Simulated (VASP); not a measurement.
A run of VASP 6.6.1:

The input INCAR:

```
SYSTEM = SnSe
PREC = Accurate
ENCUT = 500
EDIFF = 1E-7
ISMEAR = 0
SIGMA = 0.01
LREAL = .FALSE.
LASPH = .TRUE.
NELM = 120
ALGO = Normal
ISIF = 3
LWAVE = .FALSE.
LCHARG = .FALSE.
IBRION = 2
NSW = 80
EDIFFG = -0.001
PSTRESS = 150.0
GGA_COMPAT = .FALSE.
NELMIN = 4
```

File KPOINTS:

```
regular mesh
0
G
  8 8 8
  0 0 0
```

Contents of POSCAR:

```
SnSe
1.0
    0.0000000000      2.8448017095      2.8448017095
    2.8448017095      0.0000000000      2.8448017095
    2.8448017095      2.8448017095      0.0000000000
Sn Se
1 1
Direct
    0.0000000000      0.0000000000      0.0000000000
    0.5000000000      0.5000000000      0.5000000000
```

Potentials or basis: VASP PAW LDA potentials, release 64 (Sn_d, Se).

The run is started by

```console
$ cat potpaw_LDA.64/Sn_d/POTCAR potpaw_LDA.64/Se/POTCAR > POTCAR
$ mpirun -np 1 vasp_std > vasp.out
```

Hardware: 1 thread of Intel(R) Xeon(R) Platinum 8375C CPU @ 2.90GHz (Ice Lake), on a shared host.

Task: How long does it take, and how much memory?

Result: Run time: 49 s on 1 thread of Intel(R) Xeon(R) Platinum 8375C CPU @ 2.90GHz (Ice Lake), on a shared host, peak memory 0.16 GiB. Counts: scf iterations 37, k points 29, ion steps 4.
